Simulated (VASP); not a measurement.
# Ge (Cmcm) in VASP: notebook

Runs on Ge. Level: PBEsol. Tasks: vibrations by perturbation theory, elastic constants.

Program: VASP 6.6.1. These are calculated values, not measurements. Logs are shortened: lines on timing, memory, paths and dates and some standing lists are left out, and cuts for length are marked.

## 1. The cell of the first run

It takes space group Cmcm (No. 63, orthorhombic). Conventional cell: a = 2.976 Å, b = 5.189 Å, c = 4.728 Å, α = 90.00°, β = 90.00°, γ = 90.00°. Within 3.9 Å of Ge (site symmetry m2m) lie 12 Ge at 2.92 to 2.99 Å.

This isn't the form of Ge at room conditions, which is diamond.

## 2. Vibrations by perturbation theory, PBEsol

Input file INCAR:

```
SYSTEM = Ge
PREC = Accurate ; ENCUT = 520
EDIFF = 1E-8 ; ISMEAR = -1
SIGMA = 0.05 ; LREAL = .FALSE.
LASPH = .TRUE. ; NELM = 100
ALGO = Normal ; ISIF = 2
LWAVE = .FALSE. ; LCHARG = .FALSE.
GGA = PS ; IBRION = 8
NSW = 1
```

Input file KPOINTS:

```
regular mesh
0
G
  7 7 5
  0 0 0
```

Input file POSCAR:

```
Ge
1.0
    1.4880529250     -2.5946896100      0.0000000000
    1.4880529250      2.5946896100      0.0000000000
    0.0000000000      0.0000000000      4.7275957900
Ge
2
Direct
    0.3334466300      0.6665533700      0.2500000000
    0.6665533700      0.3334466300      0.7500000000
```

Potentials or basis: VASP PAW PBE potentials, release 64 (Ge_d).

On the command line:

```console
$ cat potpaw_PBE.64/Ge_d/POTCAR > POTCAR
$ mpirun -np 1 vasp_std > vasp.out
```

OUTCAR:

```text
SYSTEM = Ge
   PREC = Accurate
   ENCUT = 520
   EDIFF = 1E-8
   ISMEAR = -1
   LREAL = .FALSE.
   LASPH = .TRUE.
   NELM = 100
   ISIF = 2
   GGA = PS
   IBRION = 8
   NSW = 1

 ion  position               nearest neighbor table
   1  0.333  0.667  0.250-
   2  0.667  0.333  0.750-

  LATTYP: Found a base centered orthorhombic cell.
 ALAT       =     2.9761058500
 B/A-ratio  =     1.7436809984
 C/A-ratio  =     1.5885173540

  Lattice vectors:

 A1 = (   1.4880529250,  -2.5946896100,   0.0000000000)
 A2 = (   1.4880529250,   2.5946896100,   0.0000000000)
 A3 = (   0.0000000000,   0.0000000000,   4.7275957900)

Analysis of symmetry for initial positions (statically):
=====================================================================
 Subroutine PRICEL returns:
 Original cell was already a primitive cell.

 Routine SETGRP: Setting up the symmetry group for a
 base centered orthorhombic supercell.

 Subroutine GETGRP returns: Found  8 space group operations
 (whereof  4 operations were pure point group operations)
 out of a pool of  8 trial point group operations.

The static configuration has the point symmetry C_2h.
 The point group associated with its full space group is D_2h.

Analysis of symmetry for dynamics (positions and initial velocities):
=====================================================================
 Subroutine PRICEL returns:
 Original cell was already a primitive cell.

 Routine SETGRP: Setting up the symmetry group for a
 base centered orthorhombic supercell.

 Subroutine GETGRP returns: Found  8 space group operations
 (whereof  4 operations were pure point group operations)
 out of a pool of  8 trial point group operations.

The dynamic configuration has the point symmetry C_2h.
 The point group associated with its full space group is D_2h.

 Subroutine INISYM returns: Found  8 space group operations
 (whereof  4 operations are pure point group operations),
 and found     1 'primitive' translations

----------------------------------------------------------------------------------------

                                     Primitive cell

  volume of cell :      36.5068

  direct lattice vectors                    reciprocal lattice vectors
     1.488052925 -2.594689610  0.000000000     0.336009554 -0.192701277  0.000000000
     1.488052925  2.594689610  0.000000000     0.336009554  0.192701277  0.000000000
     0.000000000  0.000000000  4.727595790     0.000000000  0.000000000  0.211524006

  length of vectors
     2.991106096  2.991106096  4.727595790     0.387345069  0.387345069  0.211524006

  position of ions in fractional coordinates (direct lattice)
     0.333446630  0.666553370  0.250000000
     0.666553370  0.333446630  0.750000000

  ion indices of the primitive-cell ions
   primitive index   ion index
                 1           1
                 2           2

----------------------------------------------------------------------------------------

 KPOINTS: regular mesh

Automatic generation of k-mesh.
 Grid dimensions read from file:
 generate k-points for:    7    7    5

 Generating k-lattice:

  Cartesian coordinates                     Fractional coordinates (reciprocal lattice)
     0.048001365 -0.027528754  0.000000000     0.142857143  0.000000000  0.000000000
     0.048001365  0.027528754  0.000000000     0.000000000  0.142857143  0.000000000
     0.000000000  0.000000000  0.042304801     0.000000000  0.000000000  0.200000000

  Length of vectors
     0.055335010  0.055335010  0.042304801

  Shift w.r.t. Gamma in fractional coordinates (k-lattice)
     0.000000000  0.000000000  0.000000000

 Subroutine IBZKPT returns following result:
 ===========================================

 Found     48 irreducible k-points:

 Following reciprocal coordinates:
            Coordinates               Weight
  0.000000  0.000000  0.000000      1.000000
  0.142857  0.000000  0.000000      4.000000
  0.285714  0.000000  0.000000      4.000000
  0.428571  0.000000  0.000000      4.000000
  0.142857  0.142857  0.000000      2.000000
  0.285714  0.142857  0.000000      4.000000
[... 16 lines left out ...]
  0.428571  0.142857  0.200000      8.000000
 -0.428571  0.142857  0.200000      8.000000
 [... further k-points ...]
[... 18 lines left out ...]
   EDIFF  = 0.1E-07   stopping-criterion for ELM
   LREAL  =      F    real-space projection
   EDIFFG = 0.1E-06   stopping-criterion for IOM
   NSW    =      1    number of steps for IOM
   IBRION =      8    ionic relax: 0-MD 1-quasi-New 2-CG
   NFREE  =      0    steps in history (QN), initial steepest desc. (CG)
   ISIF   =      2    stress and relaxation
   ISYM   =      2    0-nonsym 1-usesym 2-fastsym
   POTIM  = 0.5000    time-step for ionic-motion
   TEBEG  =    0.0;   TEEND  =   0.0 temperature during run
   PSTRESS=    0.0 pullay stress
   NELECT =      28.0000    total number of electrons
   NUPDOWN=      -1.0000    fix difference up-down
   EMIN   =  10.00;   EMAX   =-10.00  energy-range for DOS
   EFERMI =   0.00;   METHOD = LEGACY
   ISMEAR =    -1;   SIGMA  =   0.05  broadening in eV -4-tet -1-fermi 0-gaus
   EFERMI_NEDOS =   21; number of points for ismear=-14 and -15
   IALGO  =     38    algorithm
   IMIX   =      4    mixing-type and parameters
     AMIX     =   0.40;   BMIX     =  1.00
     AMIX_MAG =   1.60;   BMIX_MAG =  1.00
  volume/ion in A,a.u.               =      18.25       123.18
  Fermi-wavevector in a.u.,A,eV,Ry     =   1.498544  2.831837 30.553703  2.245634
  Thomas-Fermi vector in A             =   2.610289
   LORBIT       =      0    0 simple, 1 ext, 2 COOP (PROOUT), +10 PAW based schemes
   GGA     = PS    functional components
   LHFCALC =     F    Hartree Fock is set to
   AEXX    =    0.0000 exact exchange contribution
   IVDW    =     0    specifies the selected vdW correction
   LEPSILON=     F    determine dielectric tensor
   LRPA    =     F    only Hartree local field effects (RPA)
 non-spin polarized calculation
  energy-cutoff  :      520.00
  volume of cell :       36.51
 maximum number of plane-waves:      1007
 NGX is ok and might be reduce to    24
   NGX = 11   NGY = 11   NGZ = 17

--------------------------------------- Ionic step        1  -------------------------------------------

 number of electron      28.0000012 magnetization

 Free energy of the ion-electron system (eV)
  ---------------------------------------------------
  ext. energy  EPLUGINS =         0.00000000
  ---------------------------------------------------
  free energy    TOTEN  =        -9.27912369 eV

  energy without entropy =       -9.27216864  energy(sigma->0) =       -9.27564617

 E-fermi :   6.9856     XC(G=0): -11.6053

 val. band max:        6.9551452521   @ k =   0.4286   0.1429   0.0000
 cond. band min:       7.0145886919   @ k =   0.4286   0.4286   0.0000
 fundamental gap:      0.0594434398
 Fermi energy:         6.9855504839

 k-point     1 :       0.0000    0.0000    0.0000
  band No.  band energies     occupation
      1     -17.6564      2.00000
      2     -17.6439      2.00000
      3     -17.6438      2.00000
      4     -17.6401      2.00000
      5     -17.6346      2.00000
      6     -17.6313      2.00000
[... 481 lines left out ...]
      5     -17.6141      2.00000
      6     -17.5937      2.00000
[... 10 lines left out ...]
     17      10.8601      0.00000
     18      12.8543      0.00000

 [... further k-points ...]

------------------------ aborting loop because EDIFF is reached ----------------------------------------

  FORCE on cell =-STRESS in cart. coord.  units (eV):
  Direction    XX          YY          ZZ          XY          YZ          ZX
  --------------------------------------------------------------------------------------
  -------------------------------------------------------------------------------------
  Total        0.1313498      0.0302765      0.1405825      0.0000000      0.0000000      0.0000000
  in kB        5.7645559      1.3287463      6.1697521      0.0000000      0.0000000      0.0000000
  external PRESSURE =       4.4210181 kB  Pullay stress =       0.0000000 kB

 VOLUME and BASIS-vectors are now :
 -----------------------------------------------------------------------------
  energy-cutoff  :      520.00
  volume of cell :       36.51
      direct lattice vectors                 reciprocal lattice vectors
     1.488052925 -2.594689610  0.000000000     0.336009554 -0.192701277  0.000000000
     1.488052925  2.594689610  0.000000000     0.336009554  0.192701277  0.000000000
     0.000000000  0.000000000  4.727595790     0.000000000  0.000000000  0.211524006

 POSITION                                       TOTAL-FORCE (eV/Angst)
 -----------------------------------------------------------------------------------
      1.48805      0.86431      1.18190         0.000000     -0.003212     -0.000000
      1.48805     -0.86431      3.54570         0.000000      0.003212      0.000000
 -----------------------------------------------------------------------------------
    total drift:                                0.000000     -0.000000      0.000000

  FREE ENERGIE OF THE ION-ELECTRON SYSTEM (eV)
  ---------------------------------------------------
  free  energy   TOTEN  =        -9.2791236928 eV

  energy  without entropy=       -9.2721686410  energy(sigma->0) =       -9.27564617

[... ionic steps 2 to 3 ...]

--------------------------------------- Ionic step        4  -------------------------------------------

------------------------ aborting loop because EDIFF is reached ----------------------------------------

--------------------------------------- Ionic step        5  -------------------------------------------

------------------------ aborting loop because EDIFF is reached ----------------------------------------

--------------------------------------- Ionic step        6  -------------------------------------------

 Free energy of the ion-electron system (eV)
  ---------------------------------------------------
  ---------------------------------------------------
  free energy    TOTEN  =        -0.20785412 eV

  energy without entropy =       -0.20785412

------------------------ aborting loop because EDIFF is reached ----------------------------------------

 INTERNAL STRAIN TENSOR  FOR ION    1  DIRECTION 3   (eV/Angst):
 -----------------------------------------------------------------------------
    -0.00847  0.00000  0.00000
     0.00000 -0.00772 -0.08232
     0.00000 -0.08318  0.01572

 INTERNAL STRAIN TENSOR FOR ION    2 for displacements in x,y,z  (eV/Angst):
          X           Y           Z          XY          YZ          ZX
  --------------------------------------------------------------------------------
  x     0.00000     0.00000     0.00000    -0.48342     0.00000     0.00000
  y    -0.66735     0.41915     0.12020     0.00000     0.00000     0.00000
  z     0.00000     0.00000     0.00000     0.00000     0.08318     0.00000

 SECOND DERIVATIVES (NOT SYMMETRIZED)
 ------------------------------------
               1X          1Y          1Z          2X          2Y          2Z
  1X    -0.327325    0.000000    0.000000    0.327325    0.000000    0.000000
  1Y     0.000000   -0.385969    0.000000    0.000000    0.385969    0.000000
  1Z     0.000000    0.000000   -3.121098    0.000000    0.000000    3.121098
  2X     0.327325    0.000000    0.000000   -0.327325    0.000000    0.000000
  2Y     0.000000    0.385969    0.000000    0.000000   -0.385969    0.000000
  2Z     0.000000    0.000000    3.121098    0.000000    0.000000   -3.121098

 Eigenvectors and eigenvalues of the dynamical matrix
 ----------------------------------------------------

   1 f  =    4.583753 THz    28.800570 2PiTHz  152.897546 cm-1    18.956871 meV
             X         Y         Z           dx          dy          dz
      1.488053  0.864309  1.181899     0.000000    0.000000   -0.707107
      1.488053 -0.864309  3.545697     0.000000    0.000000    0.707107
[... 16 lines left out ...]
   5 f  =    0.000000 THz     0.000000 2PiTHz    0.000000 cm-1     0.000000 meV
             X         Y         Z           dx          dy          dz
      1.488053  0.864309  1.181899     0.000000    0.000000    0.707107
      1.488053 -0.864309  3.545697     0.000000    0.000000    0.707107

   6 f/i=    0.000000 THz     0.000000 2PiTHz    0.000000 cm-1     0.000000 meV
             X         Y         Z           dx          dy          dz
      1.488053  0.864309  1.181899     0.000000   -0.707107    0.000000
      1.488053 -0.864309  3.545697     0.000000   -0.707107    0.000000

--------------------------------------------------------------------------------------------------------

 ELASTIC MODULI CONTR FROM IONIC RELAXATION (kBar)
 Direction    XX          YY          ZZ          XY          YZ          ZX
 --------------------------------------------------------------------------------
 XX         -50.6392     31.8055      9.1207      0.0000      0.0000      0.0000
 YY          31.8055    -19.9764     -5.7285      0.0000      0.0000      0.0000
 ZZ           9.1207     -5.7285     -1.6427      0.0000      0.0000      0.0000
 XY           0.0000      0.0000      0.0000    -31.3330      0.0000      0.0000
 YZ           0.0000      0.0000      0.0000      0.0000     -0.0973      0.0000
 ZX           0.0000      0.0000      0.0000      0.0000      0.0000      0.0000
 --------------------------------------------------------------------------------
```

Wall time 79 s (1 thread of Intel Xeon 6975P-C (Granite Rapids), shared host); peak memory 0.23 GiB.

What came out:

- Highest phonon frequency at Γ: 153 cm⁻¹

Phonon frequencies in cm⁻¹ (negative: imaginary):
| q point | frequencies |
| --- | --- |
| (0.000, 0.000, 0.000) | 0 0 0 50 54 153 |

Caveat: the PAW data sets were made with another functional, which shifts forces and pressure a little.

## 3. Elastic constants, PBEsol

Input file INCAR:

```
SYSTEM = Ge
  ALGO = Normal
  EDIFF = 1E-8
  ENCUT = 600
  GGA = PS
  IBRION = 6
  ISIF = 3
  ISMEAR = -1
  LASPH = .TRUE.
  LCHARG = .TRUE.
  LREAL = .FALSE.
  LWAVE = .FALSE.
  NBANDS = 21
  NELM = 60
  NFREE = 2
  NSW = 1
  POTIM = 0.015
  PREC = Accurate
  SIGMA = 0.05
```

Input file KPOINTS:

```
k-points
0
G
  7 7 5
  0 0 0
```

POSCAR is that of step 2.

Potentials or basis: VASP PAW PBE potentials, release 64 (Ge_d).

On the command line:

```console
$ cat potpaw_PBE.64/Ge_d/POTCAR > POTCAR
$ mpirun -np 1 vasp_std > vasp.out
```

It took 3.5 min on 1 thread of Intel Xeon 6975P-C (Granite Rapids), shared host; peak memory 0.27 GiB.

Results (log left out):

```yaml
Voigt_bulk_modulus: 76 GPa
Highest_phonon_frequency_at_Γ: 152 cm⁻¹
```

Phonon frequencies in cm⁻¹ (negative: imaginary):
```csv
q point,frequencies
"(0.000, 0.000, 0.000)",0 0 0 50 53 152
```

Elastic tensor in Voigt notation (GPa, in the Cartesian axes of the cell as first typed):
```
109  75  60   0   0   0
 75 134  30   0   0   0
 60  30 109   0   0   0
  0   0   0  20   0   0
  0   0   0   0  11   0
  0   0   0   0   0  38
```

Clamped-ion elastic tensor (GPa):
```
113  71  58   0   0   0
 71 139  32   0   0   0
 58  32 110   0   0   0
  0   0   0  20   0   0
  0   0   0   0  11   0
  0   0   0   0   0  40
```

On the elastic constants: the cell is under a pressure of 0.47 GPa, the mean of the first three numbers on OUTCAR's first "in kB" line. That line isn't among those quoted here. By convention, VASP's IBRION = 6 tables give the curvature of the energy in logarithmic strain, while the moduli and stability follow from the slopes of stress against strain. In a stressed cell the two differ by the pressure in the nine constants of the upper-left block (C11, C12, …, C33). So 0.47 GPa was added to those nine, and the others, such as C44, are unchanged. That makes C11 109 GPa in place of 108, and the Voigt bulk modulus 76 GPa in place of 75.

Caveat: the PAW data sets were made with another functional, which shifts forces and pressure a little.
